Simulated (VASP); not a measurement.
# Mo (Im-3m) in VASP: notebook

Runs on Mo. Level: r2SCAN. Tasks: single point, relaxation of cell and atoms.

All numbers are computed with VASP 6.6.1; they aren't measurements. Logs are shortened: lines on timing, memory, paths and dates and some standing lists are left out, and cuts for length are marked.

## 1. The cell of the first run

The structure is cubic, space group Im-3m (No. 229). Conventional cell: a = 3.152 Å, b = 3.152 Å, c = 3.152 Å, α = 90.00°, β = 90.00°, γ = 90.00°. Within 3.6 Å of Mo (site symmetry m-3m) lie 14 Mo at 2.73 to 3.15 Å.

## 2. Single point, r2SCAN

POSCAR

```
Mo
1.0
    3.1523494274      0.0000000000      0.0000000000
    0.0000000000      3.1523494274      0.0000000000
    0.0000000000      0.0000000000      3.1523494274
Mo
2
Direct
    0.0000000000      0.0000000000      0.0000000000
    0.5000000000      0.5000000000      0.5000000000
```

INCAR.step1

```
  PREC = Accurate
  ENCUT = 550
  ISMEAR = -1
  SIGMA = 0.05
  LREAL = False
  LASPH = True
  NELM = 120
  NBANDS = 21
  GGA = PE
  ALGO = Normal
  EDIFF = 1E-5
  LWAVE = True
  LCHARG = False
  GGA_COMPAT = False
```

INCAR.step2

```
  PREC = Accurate
  ENCUT = 550
  EDIFF = 1E-6
  ISMEAR = -1
  SIGMA = 0.05
  LREAL = False
  LASPH = True
  NELM = 120
  ALGO = Normal
  ISIF = 2
  LWAVE = False
  LCHARG = False
  METAGGA = R2SCAN
  LMIXTAU = True
  NBANDS = 21
  ISTART = 1
  GGA_COMPAT = False
```

KPOINTS

```
regular mesh
0
Gamma
  8 8 8
```

Potentials or basis: VASP PAW PBE potentials, release 64 (Mo_sv).

On the command line:

```sh
$ cat potpaw_PBE.64/Mo_sv/POTCAR > POTCAR
$ cp INCAR.step1 INCAR
$ mpirun -np 1 vasp_std > vasp.out
$ cp INCAR.step2 INCAR
$ mpirun -np 1 vasp_std > vasp.out
```

OUTCAR:

```text
PREC = Accurate
   ENCUT = 550
   EDIFF = 1E-6
   ISMEAR = -1
   LREAL = False
   LASPH = True
   NELM = 120
   ISIF = 2
   METAGGA = R2SCAN
   ISTART = 1

 ion  position               nearest neighbor table
   1  0.000  0.000  0.000-   2 2.73   2 2.73   2 2.73   2 2.73   2 2.73   2 2.73   2 2.73   2 2.73

   2  0.500  0.500  0.500-   1 2.73   1 2.73   1 2.73   1 2.73   1 2.73   1 2.73   1 2.73   1 2.73

  LATTYP: Found a simple cubic cell.
 ALAT       =     3.1523494274

  Lattice vectors:

 A1 = (   3.1523494274,   0.0000000000,   0.0000000000)
 A2 = (   0.0000000000,   3.1523494274,   0.0000000000)
 A3 = (   0.0000000000,   0.0000000000,   3.1523494274)

Analysis of symmetry for initial positions (statically):
=====================================================================
 Subroutine PRICEL returns following result:

  LATTYP: Found a body centered cubic cell.
 ALAT       =     3.1523494274

  Lattice vectors:

 A1 = (   1.5761747137,   1.5761747137,  -1.5761747137)
 A2 = (  -1.5761747137,   1.5761747137,   1.5761747137)
 A3 = (   1.5761747137,  -1.5761747137,   1.5761747137)

   2 primitive cells build up your supercell.

 Routine SETGRP: Setting up the symmetry group for a
 simple cubic supercell.

 Subroutine GETGRP returns: Found 48 space group operations
 (whereof 48 operations were pure point group operations)
 out of a pool of 48 trial point group operations.

The static configuration has the point symmetry O_h .

Analysis of symmetry for dynamics (positions and initial velocities):
=====================================================================
 Subroutine PRICEL returns following result:

  LATTYP: Found a body centered cubic cell.
 ALAT       =     3.1523494274

  Lattice vectors:

 A1 = (   1.5761747137,   1.5761747137,  -1.5761747137)
 A2 = (  -1.5761747137,   1.5761747137,   1.5761747137)
 A3 = (   1.5761747137,  -1.5761747137,   1.5761747137)

   2 primitive cells build up your supercell.

 Routine SETGRP: Setting up the symmetry group for a
 simple cubic supercell.

 Subroutine GETGRP returns: Found 48 space group operations
 (whereof 48 operations were pure point group operations)
 out of a pool of 48 trial point group operations.

The dynamic configuration has the point symmetry O_h .

 Subroutine INISYM returns: Found 48 space group operations
 (whereof 48 operations are pure point group operations),
 and found     2 'primitive' translations

----------------------------------------------------------------------------------------

                                     Primitive cell

  volume of cell :      15.6629

  direct lattice vectors                    reciprocal lattice vectors
     1.576174714  1.576174714 -1.576174714     0.317223716  0.317223716  0.000000000
    -1.576174714  1.576174714  1.576174714    -0.000000000  0.317223716  0.317223716
     1.576174714 -1.576174714  1.576174714     0.317223716  0.000000000  0.317223716

  length of vectors
     2.730014686  2.730014686  2.730014686     0.448622082  0.448622082  0.448622082

  position of ions in fractional coordinates (direct lattice)
     0.000000000  0.000000000  0.000000000

  ion indices of the primitive-cell ions
   primitive index   ion index
                 1           1

----------------------------------------------------------------------------------------

 KPOINTS: regular mesh

Automatic generation of k-mesh.
 Grid dimensions read from file:
 generate k-points for:    8    8    8

 Generating k-lattice:

  Cartesian coordinates                     Fractional coordinates (reciprocal lattice)
     0.039652965  0.000000000  0.000000000     0.125000000  0.000000000  0.000000000
     0.000000000  0.039652965  0.000000000     0.000000000  0.125000000  0.000000000
     0.000000000  0.000000000  0.039652965     0.000000000  0.000000000  0.125000000

  Length of vectors
     0.039652965  0.039652965  0.039652965

  Shift w.r.t. Gamma in fractional coordinates (k-lattice)
     0.000000000  0.000000000  0.000000000

 Subroutine IBZKPT returns following result:
 ===========================================

 Found     35 irreducible k-points:

 Following reciprocal coordinates:
            Coordinates               Weight
  0.000000  0.000000  0.000000      1.000000
  0.125000  0.000000  0.000000      6.000000
  0.250000  0.000000  0.000000      6.000000
  0.375000  0.000000  0.000000      6.000000
  0.500000  0.000000  0.000000      3.000000
  0.125000  0.125000  0.000000     12.000000
[... 16 lines left out ...]
  0.375000  0.375000  0.125000     24.000000
  0.500000  0.375000  0.125000     24.000000
 [... further k-points ...]
   k-points           NKPTS =     35   k-points in BZ     NKDIM =     35   number of bands    NBANDS=     21
   number of dos      NEDOS =    301   number of ions     NIONS =      2
   total plane-waves  NPLWV =  13824
   dimension x,y,z NGX =    24 NGY =   24 NGZ =   24
   dimension x,y,z NGXF=    48 NGYF=   48 NGZF=   48
   ions per type =               2
   NGX,Y,Z   is equivalent  to a cutoff of  12.66, 12.66, 12.66 a.u.
   NGXF,Y,Z  is equivalent  to a cutoff of  25.31, 25.31, 25.31 a.u.
 SYSTEM =  unknown system
   PREC   = accura    normal or accurate (medium, high low for compatibility)
   ISTART =      1    job   : 0-new  1-cont  2-samecut
   ICHARG =      0    charge: 1-file 2-atom 10-const
   ISPIN  =      1    spin polarized calculation?
   LNONCOLLINEAR =      F non collinear calculations
   LSORBIT =      F    spin-orbit coupling
   LASPH  =      T    aspherical Exc in radial PAW
   ENCUT  =  550.0 eV  40.42 Ry    6.36 a.u.   6.03  6.03  6.03*2*pi/ulx,y,z
   NELM   =    120;   NELMIN=  2; NELMDL=  0     # of ELM steps
   EDIFF  = 0.1E-05   stopping-criterion for ELM
   LREAL  =      F    real-space projection
   EDIFFG = 0.1E-04   stopping-criterion for IOM
   NSW    =      0    number of steps for IOM
   IBRION =     -1    ionic relax: 0-MD 1-quasi-New 2-CG
   NFREE  =      0    steps in history (QN), initial steepest desc. (CG)
   ISIF   =      2    stress and relaxation
   ISYM   =      2    0-nonsym 1-usesym 2-fastsym
   POTIM  = 0.5000    time-step for ionic-motion
   TEBEG  =    0.0;   TEEND  =   0.0 temperature during run
   PSTRESS=    0.0 pullay stress
   NELECT =      28.0000    total number of electrons
   NUPDOWN=      -1.0000    fix difference up-down
   EMIN   =  10.00;   EMAX   =-10.00  energy-range for DOS
   EFERMI =   0.00;   METHOD = LEGACY
   ISMEAR =    -1;   SIGMA  =   0.05  broadening in eV -4-tet -1-fermi 0-gaus
   EFERMI_NEDOS =   21; number of points for ismear=-14 and -15
   IALGO  =     38    algorithm
   IMIX   =      4    mixing-type and parameters
     AMIX     =   0.40;   BMIX     =  1.00
     AMIX_MAG =   1.60;   BMIX_MAG =  1.00
  volume/ion in A,a.u.               =      15.66       105.70
  Fermi-wavevector in a.u.,A,eV,Ry     =   1.576981  2.980062 33.835912  2.486869
  Thomas-Fermi vector in A             =   2.677732
   LORBIT       =      0    0 simple, 1 ext, 2 COOP (PROOUT), +10 PAW based schemes
   METAGGA = R2SCAN    functional components
   LHFCALC =     F    Hartree Fock is set to
   AEXX    =    0.0000 exact exchange contribution
   IVDW    =     0    specifies the selected vdW correction
   LEPSILON=     F    determine dielectric tensor
   LRPA    =     F    only Hartree local field effects (RPA)
 non-spin polarized calculation
  energy-cutoff  :      550.00
  volume of cell :       31.33
 maximum number of plane-waves:       932
   NGX = 13   NGY = 13   NGZ = 13

 number of electron      28.0000005 magnetization

 Free energy of the ion-electron system (eV)
  ---------------------------------------------------
  ext. energy  EPLUGINS =         0.00000000
  ---------------------------------------------------
  free energy    TOTEN  =       -52.14178781 eV

  energy without entropy =      -52.12855334  energy(sigma->0) =      -52.13517057

 E-fermi :  12.5128     XC(G=0): -14.6252

 val. band max:       12.4987044956   @ k =   0.2500   0.1250   0.0000
 cond. band min:      12.6167373432   @ k =   0.5000   0.1250   0.1250
 fundamental gap:      0.1180328476
 Fermi energy:        12.5128049896

 k-point     1 :       0.0000    0.0000    0.0000
  band No.  band energies     occupation
      1     -50.7112      2.00000
      2     -50.2176      2.00000
      3     -24.2147      2.00000
      4     -24.2147      2.00000
      5     -24.2147      2.00000
      6     -23.1872      2.00000
[... 13 lines left out ...]
     20      21.9755      0.00000
     21      21.9755      0.00000

 k-point     2 :       0.1250    0.0000    0.0000
  band No.  band energies     occupation
      1     -50.6897      2.00000
      2     -50.2334      2.00000
      3     -24.2175      2.00000
      4     -24.1744      2.00000
      5     -24.1744      2.00000
      6     -23.2712      2.00000
[... 13 lines left out ...]
     20      21.0512      0.00000
     21      23.2834      0.00000

 k-point     3 :       0.2500    0.0000    0.0000
  band No.  band energies     occupation
      1     -50.6295      2.00000
      2     -50.2798      2.00000
      3     -24.2073      2.00000
      4     -24.0601      2.00000
      5     -24.0601      2.00000
      6     -23.4884      2.00000
[... 13 lines left out ...]
     20      19.1344      0.00000
     21      25.9996      0.00000
[... 457 lines left out ...]
 k-point    23 :       0.3750    0.3750    0.1250
  band No.  band energies     occupation
      1     -50.4577      2.00000
      2     -50.3904      2.00000
      3     -24.5639      2.00000
      4     -24.4566      2.00000
      5     -23.8307      2.00000
      6     -23.6167      2.00000
[... 13 lines left out ...]
     20      19.4214      0.00000
     21      24.1072      0.00000

 k-point    24 :       0.5000    0.3750    0.1250
  band No.  band energies     occupation
      1     -50.4205      2.00000
      2     -50.4205      2.00000
      3     -24.5688      2.00000
      4     -24.5688      2.00000
      5     -23.7150      2.00000
      6     -23.7150      2.00000
[... 13 lines left out ...]
     20      18.2418      0.00000
     21      24.8475      0.00000

 [... further k-points ...]

------------------------ aborting loop because EDIFF is reached ----------------------------------------

  FORCE on cell =-STRESS in cart. coord.  units (eV):
  Direction    XX          YY          ZZ          XY          YZ          ZX
  --------------------------------------------------------------------------------------
  -------------------------------------------------------------------------------------
  Total        0.2200521      0.2200521      0.2200521     -0.0000000      0.0000000     -0.0000000
  in kB       11.2546793     11.2546793     11.2546793     -0.0000000      0.0000000     -0.0000000
  external PRESSURE =      11.2546793 kB  Pullay stress =       0.0000000 kB

 VOLUME and BASIS-vectors are now :
 -----------------------------------------------------------------------------
  energy-cutoff  :      550.00
  volume of cell :       31.33
      direct lattice vectors                 reciprocal lattice vectors
     3.152349427  0.000000000  0.000000000     0.317223716  0.000000000  0.000000000
     0.000000000  3.152349427  0.000000000     0.000000000  0.317223716  0.000000000
     0.000000000  0.000000000  3.152349427     0.000000000  0.000000000  0.317223716

 POSITION                                       TOTAL-FORCE (eV/Angst)
 -----------------------------------------------------------------------------------
      0.00000      0.00000      0.00000         0.000000      0.000000      0.000000
      1.57617      1.57617      1.57617        -0.000000     -0.000000     -0.000000
 -----------------------------------------------------------------------------------
    total drift:                                0.000000      0.000000     -0.000000

  FREE ENERGIE OF THE ION-ELECTRON SYSTEM (eV)
  ---------------------------------------------------
  free  energy   TOTEN  =       -52.1417878086 eV

  energy  without entropy=      -52.1285533386  energy(sigma->0) =      -52.13517057
```

It took 41 s on 1 thread of Intel Xeon 8481C, shared host; peak memory 0.15 GiB.

What came out:

* Free energy: -52.1418 eV
* Pressure: 1.1 GPa
* Band gap on the k mesh: zero (bands 14 and 15 overlap by 2.24 eV)

Levels at points of the mesh, in eV from the Fermi level:
```
           k point  band 10  band 11  band 12  band 13  band 14  band 15  band 16  band 17  band 18  band 19
(0.00, 0.00, 0.00)    -5.63    -5.63    -1.42    -1.42    -1.42     1.91     1.91     4.13     4.13     4.13
(0.50, 0.00, 0.00)    -3.96    -2.70    -2.70    -0.67    -0.67    -0.67    -0.67     0.91     0.91     3.72
(0.50, 0.50, 0.00)    -5.58    -3.57    -3.57     1.57     1.57     1.89     1.89     2.59     2.59     4.92
(0.50, 0.50, 0.50)    -2.80    -2.80    -2.80    -2.80    -2.80     2.72     2.72     2.72     2.72    10.26
```

Caveat: the PAW data sets were made with another functional, which shifts forces and pressure a little.

## 3. Relaxation of cell and atoms, r2SCAN

This run uses another cell than the first one, of 15.63 Å³/atom.

POSCAR

```
Mo
1.0
    3.1500000000      0.0000000000      0.0000000000
    0.0000000000      3.1500000000      0.0000000000
    0.0000000000      0.0000000000      3.1500000000
Mo
2
Direct
    0.0000000000      0.0000000000      0.0000000000
    0.5000000000      0.5000000000      0.5000000000
```

INCAR.step1

```
PREC = Accurate
ENCUT = 550
ISMEAR = -1
SIGMA = 0.05
LREAL = F
LASPH = T
NELM = 120
GGA = PE
ALGO = Normal
EDIFF = 1E-5
LWAVE = T
LCHARG = F
GGA_COMPAT = F
IBRION = 2
ISIF = 3
EDIFFG = -0.005
NELMIN = 4
NSW = 100
```

INCAR.step2

```
PREC = Accurate
ENCUT = 550
EDIFF = 1E-7
ISMEAR = -1
SIGMA = 0.05
LREAL = F
LASPH = T
NELM = 120
ALGO = Normal
ISIF = 3
LWAVE = F
LCHARG = F
METAGGA = R2SCAN
LMIXTAU = T
IBRION = 2
NSW = 60
EDIFFG = -0.01
ISTART = 1
GGA_COMPAT = F
NELMIN = 4
```

KPOINTS

```
Automatic mesh
0
Gamma
  8 8 8
```

Potentials or basis: VASP PAW PBE potentials, release 64 (Mo_sv).

On the command line:

```sh
$ cat potpaw_PBE.64/Mo_sv/POTCAR > POTCAR
$ cp INCAR.step1 INCAR
$ mpirun -np 1 vasp_std > vasp.out
$ cp INCAR.step2 INCAR
$ mpirun -np 1 vasp_std > vasp.out
```

OUTCAR:

```text
PREC = Accurate
   ENCUT = 550
   EDIFF = 1E-7
   ISMEAR = -1
   LREAL = F
   LASPH = T
   NELM = 120
   ISIF = 3
   METAGGA = R2SCAN
   IBRION = 2
   NSW = 60
   EDIFFG = -0.01
   ISTART = 1
   NELMIN = 4

 ion  position               nearest neighbor table
   1  0.000  0.000  0.000-   2 2.73   2 2.73   2 2.73   2 2.73   2 2.73   2 2.73   2 2.73   2 2.73

   2  0.500  0.500  0.500-   1 2.73   1 2.73   1 2.73   1 2.73   1 2.73   1 2.73   1 2.73   1 2.73

  LATTYP: Found a simple cubic cell.
 ALAT       =     3.1500000000

  Lattice vectors:

 A1 = (   3.1500000000,   0.0000000000,   0.0000000000)
 A2 = (   0.0000000000,   3.1500000000,   0.0000000000)
 A3 = (   0.0000000000,   0.0000000000,   3.1500000000)

[... 270 lines left out ...]
  free energy    TOTEN  =       -52.14220658 eV

  energy without entropy =      -52.12890397  energy(sigma->0) =      -52.13555528

 E-fermi :  12.4463     XC(G=0): -14.5993

 val. band max:       12.4328922922   @ k =   0.2500   0.1250   0.0000
 cond. band min:      12.5519948412   @ k =   0.5000   0.1250   0.1250
 fundamental gap:      0.1191025490
 Fermi energy:        12.4463124324

 k-point     1 :       0.0000    0.0000    0.0000
  band No.  band energies     occupation
      1     -50.7771      2.00000
      2     -50.2913      2.00000
      3     -24.2780      2.00000
      4     -24.2780      2.00000
      5     -24.2780      2.00000
      6     -23.2629      2.00000
[... 481 lines left out ...]
      5     -23.7843      2.00000
      6     -23.7843      2.00000
[... 10 lines left out ...]
     17      15.3444      0.00000
     18      15.3444      0.00000

 [... further k-points ...]

------------------------ aborting loop because EDIFF is reached ----------------------------------------

  FORCE on cell =-STRESS in cart. coord.  units (eV):
  Direction    XX          YY          ZZ          XY          YZ          ZX
  --------------------------------------------------------------------------------------
  -------------------------------------------------------------------------------------
  Total       -0.0000356     -0.0000356     -0.0000356      0.0000000     -0.0000000      0.0000000
  in kB       -0.0018149     -0.0018149     -0.0018149      0.0000000     -0.0000000      0.0000000
  external PRESSURE =      -0.0018149 kB  Pullay stress =       0.0000000 kB
[... 17 lines left out ...]
  FREE ENERGIE OF THE ION-ELECTRON SYSTEM (eV)
  ---------------------------------------------------
  free  energy   TOTEN  =       -52.1422065829 eV

  energy  without entropy=      -52.1289039740  energy(sigma->0) =      -52.13555528

 reached required accuracy - stopping structural energy minimisation
```

Wall time 2.4 min (1 thread of Intel Xeon 8481C, shared host); peak memory 0.16 GiB.

Results:

```
Free energy                           : -52.1422 eV
Relaxed volume                        : 15.73 Å³/atom
Relaxed cell                          : a = 3.157 Å, b = 3.157 Å, c = 3.157 Å, α = 90.00°, β = 90.00°, γ = 90.00°
Space group after relaxing (to 0.1 Å) : Im-3m (No. 229)
Energy gained by relaxing             : 0.5 meV/atom
Ionic steps                           : 3
Pressure after relaxing               : 0.0 GPa
Band gap on the k mesh                : zero (bands 14 and 15 overlap by 2.22 eV)
```

Step by step:
```csv
step,energy change (eV),largest force (eV/Å),pressure (GPa),volume (Å³)
1,0.0000,0.0000,1.73,31.26
2,0.0075,0.0000,-4.71,32.03
3,-0.0011,0.0000,0.00,31.45
```

Final structure:
```
CELL_PARAMETERS angstrom
3.15665 0.00000 0.00000
0.00000 3.15665 0.00000
0.00000 0.00000 3.15665
ATOMIC_POSITIONS crystal
Mo 0.00000 0.00000 0.00000
Mo 0.50000 0.50000 0.50000
```

Levels at points of the mesh, in eV from the Fermi level:
| k point | band 11 | band 12 | band 13 | band 14 | band 15 | band 16 | band 17 | band 18 |
| --- | --- | --- | --- | --- | --- | --- | --- | --- |
| (0.00, 0.00, 0.00) | -5.59 | -1.41 | -1.41 | -1.41 | 1.91 | 1.91 | 4.11 | 4.11 |
| (0.50, 0.00, 0.00) | -2.67 | -2.67 | -0.66 | -0.66 | -0.66 | -0.66 | 0.90 | 0.90 |
| (0.50, 0.50, 0.00) | -3.55 | -3.55 | 1.56 | 1.56 | 1.88 | 1.88 | 2.58 | 2.58 |
| (0.50, 0.50, 0.50) | -2.79 | -2.79 | -2.79 | -2.79 | 2.71 | 2.71 | 2.71 | 2.71 |

Caveat: the PAW data sets were made with another functional, which shifts forces and pressure a little.

The gap in the log of VASP goes by the Fermi energy; the results here count the filled bands.